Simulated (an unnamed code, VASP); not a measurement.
Two plane-wave programs on Se

INCAR

```
SYSTEM = Se
  PREC = Accurate
  ENCUT = 520
  EDIFF = 1E-6
  ISMEAR = 0
  SIGMA = 0.03
  LREAL = .FALSE.
  LASPH = .TRUE.
  NELM = 100
  ALGO = Normal
  ISIF = 2
  LWAVE = .FALSE.
  LCHARG = .TRUE.
  GGA = PS
  IVDW = 12
  LELF = .TRUE.
  LVHAR = .TRUE.
  NBANDS = 16
```

The input KPOINTS:

```
Automatic mesh
0
G
  12 12 8
  0 0 0
```

The input POSCAR:

```
Se
1.0
    3.6648616707      0.0000000000      0.0000000000
   -1.8324308353      3.1738633082      0.0000000000
    0.0000000000      0.0000000000      5.4690730711
Se
3
Direct
    0.2610773134      0.0000000000      0.3333333333
    0.0000000000      0.2610773134      0.6666666667
    0.7389226866      0.7389226866      0.0000000000
```

Input for the unnamed code:

```yaml
crystal:
  lattice:
    - [3.6648616707, 0.0, 0.0]
    - [-1.8324308353, 3.1738633082, 0.0]
    - [0.0, 0.0, 5.4690730711]
  atoms:
    - { symbol: Se, position: [0.2610773134, 0.0, 0.3333333333] }
    - { symbol: Se, position: [0.0, 0.2610773134, 0.6666666667] }
    - { symbol: Se, position: [0.7389226866, 0.7389226866, 0.0] }
basis:
  ecutwfc: 420
kpoints:
  mp_grid: { grid: [12, 12, 8] }
hamiltonian:
  xc: pbesol
  dispersion: d3bj
scf:
  occupations: { method: gaussian, width: 0.03 }
output:
  forces: true
  stress: true
  eigenvalues: true
  write_density: true
  write_potential: true
  elf: true
  volumetric_format: npy
```

Alike in both runs: task single point; functional PBEsol; dispersion D3(BJ); k mesh 12 × 12 × 8; occupations gaussian, width 0.03 eV; no spin polarisation.

```csv
,VASP,unnamed code
version,VASP 6.6.1,unnamed code
potentials or method,"VASP PAW PBE potentials, release 64 (Se)","scalar-relativistic, plane waves, PAW"
plane-wave cutoff (eV),520,420
valence electrons in the cell,18,48
```

|  | VASP | unnamed code | unnamed code less VASP |
| --- | --- | --- | --- |
| gap on the k mesh at the Fermi level (eV) | none | none | - |
| pressure (GPa) | 1.6 | 1.4 | -0.20 |
| traceless stress, the component that is largest in VASP (GPa) | -4.22 | -4.33 | -0.108 |
| rms of the force components (eV/Å) | 0.116 | 0.103 | -0.0134 |

VASP's potentials were made for PBE, not for PBEsol. Atom by atom the forces differ by 0.013 eV/Å (rms over components). A gap of «none» marks a metal or a gap that the smearing closes. VASP's potentials hold 18 valence electrons a cell and the unnamed code's 48, so a difference there can come from the potentials and not from the codes.

Time and hardware:

|  | unnamed code | VASP |
| --- | --- | --- |
| wall time | 12 s | not given |
| run on | 1 thread | 1 core |
| processor | Intel Xeon 6975P-C (Granite Rapids) | AMD EPYC 9R45 (Zen 5) |
| launch command | `dft run input.yaml --threads 1 --pin off --max-ram 2048MiB --backend cpu --events-out ev --progress --plain --runs-dir out` | `mpirun -np 1 vasp_std > vasp.out` |

Each time is that of a single run on a host shared with other jobs, which can slow it. A time includes anything else that the run computed. The unnamed code was a development build.
